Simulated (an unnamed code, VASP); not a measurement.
# Sn: VASP beside the unnamed code

INCAR

```
ALGO = Normal
EDIFF = 1E-6
ENCUT = 520
ISIF = 2
ISMEAR = -1
LASPH = True
LCHARG = False
LREAL = False
LWAVE = False
NBANDS = 13
NELM = 100
PREC = Accurate
SIGMA = 0.05
```

File KPOINTS:

```
k-points
0
Gamma
  16 16 16
```

POSCAR

```
Sn
1.0
   -2.0017645706      2.0017645706      1.6383145356
    2.0017645706     -2.0017645706      1.6383145356
    2.0017645706      2.0017645706     -1.6383145356
Sn
1
Direct
    0.0000000000      0.0000000000      0.0000000000
```

Input for the unnamed code:

```yaml
crystal:
  lattice:
    - [-2.0017645706, 2.0017645706, 1.6383145356]
    - [2.0017645706, -2.0017645706, 1.6383145356]
    - [2.0017645706, 2.0017645706, -1.6383145356]
  atoms:
    - { symbol: Sn, position: [0.0, 0.0, 0.0] }
kpoints:
  mp_grid: { grid: [16, 16, 16] }
scf:
  occupations: { method: fermi_dirac, width: 0.05 }
hamiltonian:
  xc: lda
  pseudopotentials: { kind: all_electron, lapw: { basis_error: 0.001 } }
output:
  forces: true
  stress: true
  eigenvalues: true
```

Change from the starting cell: functional lda, volume scaled by 0.96.

Alike in both runs: task single point; functional LDA; k mesh 16 × 16 × 16; occupations fermi-dirac, width 0.05 eV; no spin polarisation.

|  | VASP | unnamed code |
| --- | --- | --- |
| version | VASP 6.6.1 | unnamed code |
| potentials or method | VASP PAW LDA potentials, release 64 (Sn_d), cutoff 520 eV | all-electron LAPW, scalar-relativistic |

|  | VASP | unnamed code | unnamed code less VASP |
| --- | --- | --- | --- |
| pressure (GPa) | -1.2 | -1.1 | +0.02 |
| traceless stress, the component that is largest in VASP (GPa) | 0.44 | 0.44 | +0.006 |

LDA's correlation is that of Perdew and Zunger in VASP and of Perdew and Wang (1992) in the unnamed code. The unnamed code ran all-electron here, and VASP with PAW potentials.

How long it took:

|  | VASP | unnamed code |
| --- | --- | --- |
| wall time | not given | 14 s |
| run on | 1 core | 1 thread |
| processor | Intel Xeon Platinum 8488C (Sapphire Rapids) | not recorded |
| launch command | `mpirun -np 1 vasp_std > vasp.out` | `dft run input.yaml --threads 1 --pin off --max-ram 2048MiB --backend cpu --events-out ev --progress --plain --runs-dir out` |

Each run was timed once on a host shared with other jobs, which can slow it. A time includes anything else that the run computed. The unnamed code was a development build.
